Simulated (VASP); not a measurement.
# GaSb (R3m) in VASP: a series of runs

The runs below take GaSb through single point, with PBE.

Program: VASP 6.6.1. These are calculated values, not measurements. Logs are shortened: lines on timing, memory, paths and dates and some standing lists are left out, and cuts for length are marked.

### 1 The cell of the first run

The structure is trigonal, space group R3m (No. 160). The conventional cell has a = 4.438 Å, b = 4.438 Å, c = 10.698 Å, α = 90.00°, β = 90.00°, γ = 120.00°. Ga (site symmetry 3m) has 4 Sb at 2.69 to 2.71 Å within 3.5 Å. Within 3.5 Å of Sb (site symmetry 3m) lie 4 Ga at 2.69 to 2.71 Å.

### 2 Single point, PBE (strained cell)

The input, INCAR:

```
SYSTEM = GaSb
  ALGO = Normal
  EDIFF = 1E-6
  ENCUT = 500
  GGA = PE
  GGA_COMPAT = .FALSE.
  ISIF = 2
  ISMEAR = 0
  LASPH = .TRUE.
  LCHARG = .FALSE.
  LREAL = .FALSE.
  LWAVE = .FALSE.
  NBANDS = 16
  NELM = 120
  PREC = Accurate
  SIGMA = 0.1
```

The input, KPOINTS:

```
k-points
0
G
  12 12 12
  0 0 0
```

The input, POSCAR:

```
GaSb
1.0
   -0.0331389884      3.1047089748      3.1047089748
    3.1047089748     -0.0331389884      3.1047089748
    3.1047089748      3.1047089748     -0.0331389884
Ga Sb
1 1
Direct
   -0.0007304617     -0.0007304617     -0.0007304617
    0.2507304617      0.2507304617      0.2507304617
```

Potentials or basis: VASP PAW PBE potentials, release 64 (Ga_d, Sb).

Launch:

```bash
$ cat potpaw_PBE.64/Ga_d/POTCAR potpaw_PBE.64/Sb/POTCAR > POTCAR
$ mpirun -np 1 vasp_std > vasp.out
```

OUTCAR:

```text
SYSTEM = GaSb
   EDIFF = 1E-6
   ENCUT = 500
   GGA = PE
   ISIF = 2
   ISMEAR = 0
   LASPH = .TRUE.
   LREAL = .FALSE.
   NELM = 120
   PREC = Accurate

 ion  position               nearest neighbor table
   1  0.999  0.999  0.999-   2 2.69   2 2.71   2 2.71   2 2.71
   2  0.251  0.251  0.251-   1 2.69   1 2.71   1 2.71   1 2.71

  LATTYP: Found a trigonal (rhomboedric) cell.
 ALAT       =     4.3908465959
 COS(alpha) =     0.4892983447

  Lattice vectors:

 A1 = (  -0.0331389884,   3.1047089748,   3.1047089748)
 A2 = (   3.1047089748,  -0.0331389884,   3.1047089748)
 A3 = (   3.1047089748,   3.1047089748,  -0.0331389884)

Analysis of symmetry for initial positions (statically):
=====================================================================
 Subroutine PRICEL returns:
 Original cell was already a primitive cell.

 Routine SETGRP: Setting up the symmetry group for a
 trigonal (rhombohedral) supercell.

 Subroutine GETGRP returns: Found  6 space group operations
 (whereof  6 operations were pure point group operations)
 out of a pool of 12 trial point group operations.

The static configuration has the point symmetry C_3v.

Analysis of symmetry for dynamics (positions and initial velocities):
=====================================================================
 Subroutine PRICEL returns:
 Original cell was already a primitive cell.

 Routine SETGRP: Setting up the symmetry group for a
 trigonal (rhombohedral) supercell.

 Subroutine GETGRP returns: Found  6 space group operations
 (whereof  6 operations were pure point group operations)
 out of a pool of 12 trial point group operations.

The dynamic configuration has the point symmetry C_3v.

 Subroutine INISYM returns: Found  6 space group operations
 (whereof  6 operations are pure point group operations),
 and found     1 'primitive' translations

----------------------------------------------------------------------------------------

                                     Primitive cell

  volume of cell :      60.8122

  direct lattice vectors                    reciprocal lattice vectors
    -0.033138988  3.104708975  3.104708975    -0.158489909  0.160199847  0.160199847
     3.104708975 -0.033138988  3.104708975     0.160199847 -0.158489909  0.160199847
     3.104708975  3.104708975 -0.033138988     0.160199847  0.160199847 -0.158489909

  length of vectors
     4.390846596  4.390846596  4.390846596     0.276490566  0.276490566  0.276490566

  position of ions in fractional coordinates (direct lattice)
     0.999269538  0.999269538  0.999269538
     0.250730462  0.250730462  0.250730462

  ion indices of the primitive-cell ions
   primitive index   ion index
                 1           1
                 2           2

----------------------------------------------------------------------------------------

 KPOINTS: k-points

Automatic generation of k-mesh.
 Grid dimensions read from file:
 generate k-points for:   12   12   12

 Generating k-lattice:

  Cartesian coordinates                     Fractional coordinates (reciprocal lattice)
    -0.013207492  0.013349987  0.013349987     0.083333333  0.000000000  0.000000000
     0.013349987 -0.013207492  0.013349987     0.000000000  0.083333333  0.000000000
     0.013349987  0.013349987 -0.013207492     0.000000000  0.000000000  0.083333333

  Length of vectors
     0.023040880  0.023040880  0.023040880

  Shift w.r.t. Gamma in fractional coordinates (k-lattice)
     0.000000000  0.000000000  0.000000000

 Subroutine IBZKPT returns following result:
 ===========================================

 Found    189 irreducible k-points:

 Following reciprocal coordinates:
            Coordinates               Weight
  0.000000  0.000000  0.000000      1.000000
  0.083333 -0.000000  0.000000      6.000000
  0.166667  0.000000  0.000000      6.000000
  0.250000  0.000000 -0.000000      6.000000
  0.333333  0.000000 -0.000000      6.000000
  0.416667  0.000000 -0.000000      6.000000
[... 16 lines left out ...]
  0.500000  0.166667 -0.000000     12.000000
 -0.416667  0.166667  0.000000     12.000000
 [... further k-points ...]
   k-points           NKPTS =    189   k-points in BZ     NKDIM =    189   number of bands    NBANDS=     16
   number of dos      NEDOS =    301   number of ions     NIONS =      2
   total plane-waves  NPLWV =  32768
   dimension x,y,z NGX =    32 NGY =   32 NGZ =   32
   dimension x,y,z NGXF=    64 NGYF=   64 NGZF=   64
   ions per type =               1   1
   NGX,Y,Z   is equivalent  to a cutoff of  12.12, 12.12, 12.12 a.u.
   NGXF,Y,Z  is equivalent  to a cutoff of  24.23, 24.23, 24.23 a.u.
 SYSTEM =  GaSb
   PREC   = accura    normal or accurate (medium, high low for compatibility)
   ISTART =      0    job   : 0-new  1-cont  2-samecut
   ICHARG =      2    charge: 1-file 2-atom 10-const
   ISPIN  =      1    spin polarized calculation?
   LNONCOLLINEAR =      F non collinear calculations
   LSORBIT =      F    spin-orbit coupling
   LASPH  =      T    aspherical Exc in radial PAW
   ENCUT  =  500.0 eV  36.75 Ry    6.06 a.u.   8.01  8.01  8.01*2*pi/ulx,y,z
   NELM   =    120;   NELMIN=  2; NELMDL= -5     # of ELM steps
   EDIFF  = 0.1E-05   stopping-criterion for ELM
   LREAL  =      F    real-space projection
   EDIFFG = 0.1E-04   stopping-criterion for IOM
   NSW    =      0    number of steps for IOM
   IBRION =     -1    ionic relax: 0-MD 1-quasi-New 2-CG
   NFREE  =      0    steps in history (QN), initial steepest desc. (CG)
   ISIF   =      2    stress and relaxation
   ISYM   =      2    0-nonsym 1-usesym 2-fastsym
   POTIM  = 0.5000    time-step for ionic-motion
   TEBEG  =    0.0;   TEEND  =   0.0 temperature during run
   PSTRESS=    0.0 pullay stress
   NELECT =      18.0000    total number of electrons
   NUPDOWN=      -1.0000    fix difference up-down
   EMIN   =  10.00;   EMAX   =-10.00  energy-range for DOS
   EFERMI =   0.00;   METHOD = LEGACY
   ISMEAR =     0;   SIGMA  =   0.10  broadening in eV -4-tet -1-fermi 0-gaus
   EFERMI_NEDOS =   21; number of points for ismear=-14 and -15
   IALGO  =     38    algorithm
   IMIX   =      4    mixing-type and parameters
     AMIX     =   0.40;   BMIX     =  1.00
     AMIX_MAG =   1.60;   BMIX_MAG =  1.00
  volume/ion in A,a.u.               =      30.41       205.19
  Fermi-wavevector in a.u.,A,eV,Ry     =   1.091027  2.061742 16.195553  1.190340
  Thomas-Fermi vector in A             =   2.227264
   LORBIT       =      0    0 simple, 1 ext, 2 COOP (PROOUT), +10 PAW based schemes
   GGA     = PE    functional components
   LHFCALC =     F    Hartree Fock is set to
   AEXX    =    0.0000 exact exchange contribution
   IVDW    =     0    specifies the selected vdW correction
   LEPSILON=     F    determine dielectric tensor
   LRPA    =     F    only Hartree local field effects (RPA)
 non-spin polarized calculation
 Gauss-broadening in eV      SIGMA  =   0.10
  energy-cutoff  :      500.00
  volume of cell :       60.81
 maximum number of plane-waves:      1566
   NGX = 17   NGY = 17   NGZ = 17

 number of electron      18.0000013 magnetization

 Free energy of the ion-electron system (eV)
  ---------------------------------------------------
  ext. energy  EPLUGINS =         0.00000000
  ---------------------------------------------------
  free energy    TOTEN  =        -7.36952341 eV

  energy without entropy =       -7.36936301  energy(sigma->0) =       -7.36944321

 E-fermi :   4.3356     XC(G=0):  -8.8286

 val. band max:        4.2368621714   @ k =   0.0000   0.0000   0.0000
 cond. band min:       4.3465633696   @ k =   0.0000   0.0000   0.0000
 fundamental gap:      0.1097011982
 Fermi energy:         4.3355603208

 k-point     1 :       0.0000    0.0000    0.0000
  band No.  band energies     occupation
      1     -10.6535      2.00000
      2     -10.6535      2.00000
      3     -10.6535      2.00000
      4     -10.6124      2.00000
      5     -10.6124      2.00000
      6      -6.8009      2.00000
[... 8 lines left out ...]
     15      12.7505      0.00000
     16      12.7505      0.00000

 k-point     2 :       0.0833   -0.0000    0.0000
  band No.  band energies     occupation
      1     -10.6550      2.00000
      2     -10.6529      2.00000
      3     -10.6529      2.00000
      4     -10.6125      2.00000
      5     -10.6125      2.00000
      6      -6.7353      2.00000
[... 8 lines left out ...]
     15      12.2717      0.00000
     16      12.3158      0.00000

 k-point     3 :       0.1667    0.0000    0.0000
  band No.  band energies     occupation
      1     -10.6588      2.00000
      2     -10.6511      2.00000
      3     -10.6511      2.00000
      4     -10.6128      2.00000
      5     -10.6126      2.00000
      6      -6.5427      2.00000
[... 8 lines left out ...]
     15      11.8047      0.00000
     16      11.8998      0.00000

 k-point     4 :       0.2500    0.0000   -0.0000
  band No.  band energies     occupation
      1     -10.6640      2.00000
      2     -10.6489      2.00000
      3     -10.6488      2.00000
      4     -10.6129      2.00000
      5     -10.6125      2.00000
      6      -6.2389      2.00000
[... 8 lines left out ...]
     15      11.7454      0.00000
     16      11.8982      0.00000
[... 324 lines left out ...]
 k-point    22 :       0.4167    0.1667   -0.0000
  band No.  band energies     occupation
      1     -10.6754      2.00000
      2     -10.6435      2.00000
      3     -10.6427      2.00000
      4     -10.6154      2.00000
      5     -10.6110      2.00000
      6      -5.5164      2.00000
[... 8 lines left out ...]
     15      13.1289      0.00000
     16      14.0189      0.00000

 k-point    23 :       0.5000    0.1667   -0.0000
  band No.  band energies     occupation
      1     -10.6771      2.00000
      2     -10.6429      2.00000
      3     -10.6421      2.00000
      4     -10.6148      2.00000
      5     -10.6114      2.00000
      6      -5.2144      2.00000
[... 8 lines left out ...]
     15      13.7150      0.00000
     16      14.0871      0.00000

 k-point    24 :      -0.4167    0.1667    0.0000
  band No.  band energies     occupation
      1     -10.6769      2.00000
      2     -10.6430      2.00000
      3     -10.6424      2.00000
      4     -10.6139      2.00000
      5     -10.6122      2.00000
      6      -5.1696      2.00000
[... 8 lines left out ...]
     15      12.8726      0.00000
     16      13.2582      0.00000

 [... further k-points ...]

------------------------ aborting loop because EDIFF is reached ----------------------------------------

  FORCE on cell =-STRESS in cart. coord.  units (eV):
  Direction    XX          YY          ZZ          XY          YZ          ZX
  --------------------------------------------------------------------------------------
  -------------------------------------------------------------------------------------
  Total       -0.2011043     -0.2011043     -0.2011043      0.1418218      0.1418218      0.1418218
  in kB       -5.2983580     -5.2983580     -5.2983580      3.7364831      3.7364831      3.7364831
  external PRESSURE =      -5.2983580 kB  Pullay stress =       0.0000000 kB

 VOLUME and BASIS-vectors are now :
 -----------------------------------------------------------------------------
  energy-cutoff  :      500.00
  volume of cell :       60.81
      direct lattice vectors                 reciprocal lattice vectors
    -0.033138988  3.104708975  3.104708975    -0.158489909  0.160199847  0.160199847
     3.104708975 -0.033138988  3.104708975     0.160199847 -0.158489909  0.160199847
     3.104708975  3.104708975 -0.033138988     0.160199847  0.160199847 -0.158489909

 POSITION                                       TOTAL-FORCE (eV/Angst)
 -----------------------------------------------------------------------------------
      6.17177      6.17177      6.17177        -0.000002     -0.000002     -0.000002
      1.54858      1.54858      1.54858         0.000002      0.000002      0.000002
 -----------------------------------------------------------------------------------
    total drift:                                0.000254      0.000254      0.000254

  FREE ENERGIE OF THE ION-ELECTRON SYSTEM (eV)
  ---------------------------------------------------
  free  energy   TOTEN  =        -7.3695234060 eV

  energy  without entropy=       -7.3693630120  energy(sigma->0) =       -7.36944321
```

Run time: 2.6 min. Hardware: 1 thread of Intel Xeon 8259CL, shared host; peak memory 0.31 GiB.

Results:

```
Free energy            : -7.3695 eV
Pressure               : -0.5 GPa
Band gap on the k mesh : 0.11 eV
```

Caveat: the cell differs from its parent crystal (strained cell); semilocal functionals underestimate gaps, and a narrow one can read as zero; spin-orbit coupling is left out, which moves the levels of the heavy elements. A k mesh can miss the band edges.

### 3 Single point, PBE (strained cell)

The input, INCAR:

```
SYSTEM = GaSb
PREC     = Accurate       ! precision mode
ENCUT    = 500            ! plane-wave cutoff, eV
EDIFF    = 1E-6           ! SCF threshold, eV
ISMEAR   = 0              ! smearing method
SIGMA    = 0.1            ! smearing width, eV
LREAL    = .False.        ! projectors in reciprocal space
LASPH    = .True.         ! aspherical terms in the spheres
NELM     = 120            ! most SCF steps
ALGO     = Normal         ! electronic algorithm
ISIF     = 2              ! what is computed and relaxed
LWAVE    = .False.        ! write WAVECAR
LCHARG   = .False.        ! write CHGCAR
GGA      = PE             ! functional
NBANDS   = 16             ! bands
GGA_COMPAT= .False.
```

The input, KPOINTS:

```
regular mesh
0
Gamma
  12 12 12
  0 0 0
```

The input, POSCAR:

```
GaSb
1.0
   -0.0310186003      3.1068293629      3.1068293629
    3.1068293629     -0.0310186003      3.1068293629
    3.1068293629      3.1068293629     -0.0310186003
Ga Sb
1 1
Direct
   -0.0006776799     -0.0006776799     -0.0006776799
    0.2506776799      0.2506776799      0.2506776799
```

Potentials or basis: VASP PAW PBE potentials, release 64 (Ga_d, Sb).

Launch:

```bash
$ cat potpaw_PBE.64/Ga_d/POTCAR potpaw_PBE.64/Sb/POTCAR > POTCAR
$ mpirun -np 1 vasp_std > vasp.out
```

OUTCAR:

```text
SYSTEM = GaSb
   PREC = Accurate
   ENCUT = 500
   EDIFF = 1E-6
   ISMEAR = 0
   LREAL = .False.
   LASPH = .True.
   NELM = 120
   ISIF = 2
   GGA = PE

 ion  position               nearest neighbor table
   1  0.999  0.999  0.999-   2 2.69   2 2.71   2 2.71   2 2.71
   2  0.251  0.251  0.251-   1 2.69   1 2.71   1 2.71   1 2.71

  LATTYP: Found a trigonal (rhomboedric) cell.
 ALAT       =     4.3938297115
 COS(alpha) =     0.4899915736

  Lattice vectors:

 A1 = (  -0.0310186003,   3.1068293629,   3.1068293629)
 A2 = (   3.1068293629,  -0.0310186003,   3.1068293629)
 A3 = (   3.1068293629,   3.1068293629,  -0.0310186003)

Analysis of symmetry for initial positions (statically):
=====================================================================
 Subroutine PRICEL returns:
 Original cell was already a primitive cell.

 Routine SETGRP: Setting up the symmetry group for a
 trigonal (rhombohedral) supercell.

 Subroutine GETGRP returns: Found  6 space group operations
 (whereof  6 operations were pure point group operations)
 out of a pool of 12 trial point group operations.

[... 161 lines left out ...]

 E-fermi :   4.3246     XC(G=0):  -8.8241

 val. band max:        4.2294384447   @ k =   0.0000   0.0000   0.0000
 cond. band min:       4.3313131778   @ k =   0.0000   0.0000   0.0000
 fundamental gap:      0.1018747332
 Fermi energy:         4.3246397939

 k-point     1 :       0.0000    0.0000    0.0000
  band No.  band energies     occupation
      1     -10.6617      2.00000
      2     -10.6617      2.00000
      3     -10.6617      2.00000
      4     -10.6208      2.00000
      5     -10.6208      2.00000
      6      -6.8042      2.00000
[... 433 lines left out ...]
      3     -10.6507      2.00000
      4     -10.6222      2.00000
      5     -10.6205      2.00000
      6      -5.1744      2.00000
[... 8 lines left out ...]
     15      12.8576      0.00000
     16      13.2447      0.00000

 [... further k-points ...]

------------------------ aborting loop because EDIFF is reached ----------------------------------------

  FORCE on cell =-STRESS in cart. coord.  units (eV):
  Direction    XX          YY          ZZ          XY          YZ          ZX
  --------------------------------------------------------------------------------------
  -------------------------------------------------------------------------------------
  Total       -0.2178213     -0.2178213     -0.2178213      0.1328871      0.1328871      0.1328871
  in kB       -5.7328838     -5.7328838     -5.7328838      3.4974844      3.4974844      3.4974844
  external PRESSURE =      -5.7328838 kB  Pullay stress =       0.0000000 kB

 VOLUME and BASIS-vectors are now :
 -----------------------------------------------------------------------------
  energy-cutoff  :      500.00
  volume of cell :       60.87
      direct lattice vectors                 reciprocal lattice vectors
    -0.031018600  3.106829363  3.106829363    -0.158545437  0.160144319  0.160144319
     3.106829363 -0.031018600  3.106829363     0.160144319 -0.158545437  0.160144319
     3.106829363  3.106829363 -0.031018600     0.160144319  0.160144319 -0.158545437

 POSITION                                       TOTAL-FORCE (eV/Angst)
 -----------------------------------------------------------------------------------
      6.17845      6.17845      6.17845        -0.000187     -0.000187     -0.000187
      1.54985      1.54985      1.54985         0.000187      0.000187      0.000187
 -----------------------------------------------------------------------------------
    total drift:                                0.000275      0.000275      0.000275

  FREE ENERGIE OF THE ION-ELECTRON SYSTEM (eV)
  ---------------------------------------------------
  free  energy   TOTEN  =        -7.3695765730 eV

  energy  without entropy=       -7.3694208454  energy(sigma->0) =       -7.36949871
```

OSZICAR:

```text
N       E                     dE             d eps       ncg     rms          rms(c)
DAV:   1     0.815692172654E+02    0.81569E+02   -0.84089E+03  6104   0.133E+03
DAV:   2    -0.100519719190E+01   -0.82574E+02   -0.79514E+02  7152   0.292E+02
DAV:   3    -0.730080252593E+01   -0.62956E+01   -0.62780E+01  7336   0.645E+01
DAV:   4    -0.741274294430E+01   -0.11194E+00   -0.11193E+00  7592   0.965E+00
DAV:   5    -0.741541426302E+01   -0.26713E-02   -0.26713E-02  7760   0.131E+00    0.294E+00
DAV:   6    -0.737807709347E+01    0.37337E-01   -0.61257E-02  8584   0.371E+00    0.175E+00
DAV:   7    -0.736807530047E+01    0.10002E-01   -0.33042E-02  7072   0.145E+00    0.338E-01
DAV:   8    -0.736903056413E+01   -0.95526E-03   -0.42345E-03  7928   0.720E-01    0.696E-02
DAV:   9    -0.736950395570E+01   -0.47339E-03   -0.61964E-04  7112   0.198E-01    0.296E-02
DAV:  10    -0.736956281419E+01   -0.58858E-04   -0.61240E-05  7656   0.434E-02    0.881E-03
DAV:  11    -0.736957567762E+01   -0.12863E-04   -0.19268E-05  7128   0.308E-02    0.535E-03
DAV:  12    -0.736957681932E+01   -0.11417E-05   -0.19417E-06  7696   0.809E-03    0.175E-03
DAV:  13    -0.736957657301E+01    0.24631E-06   -0.99583E-08  4552   0.317E-03
   1 F= -.73695766E+01 E0= -.73694987E+01  d E =-.155728E-03
```

stdout:

```text
POSCAR found type information on POSCAR GaSb
 POSCAR found :  2 types and       2 ions
 scaLAPACK will be used
 LDA part: xc-table for (Slater+PW92), standard interpolation
 POSCAR, INCAR and KPOINTS ok, starting setup
 FFT: planning ... GRIDC
 FFT: planning ... GRID_SOFT
 FFT: planning ... GRID
 WAVECAR not read
 entering main loop
```

Run time: 2.9 min. Hardware: 1 thread of Intel Xeon 8259CL, shared host; peak memory 0.32 GiB.

What came out:

* Free energy: -7.3696 eV
* Pressure: -0.6 GPa
* Band gap on the k mesh: 0.10 eV

Caveat: the cell differs from its parent crystal (strained cell); semilocal functionals underestimate gaps, and a narrow one can read as zero; spin-orbit coupling is left out, which moves the levels of the heavy elements.

(Continued in part 2 of 2.)
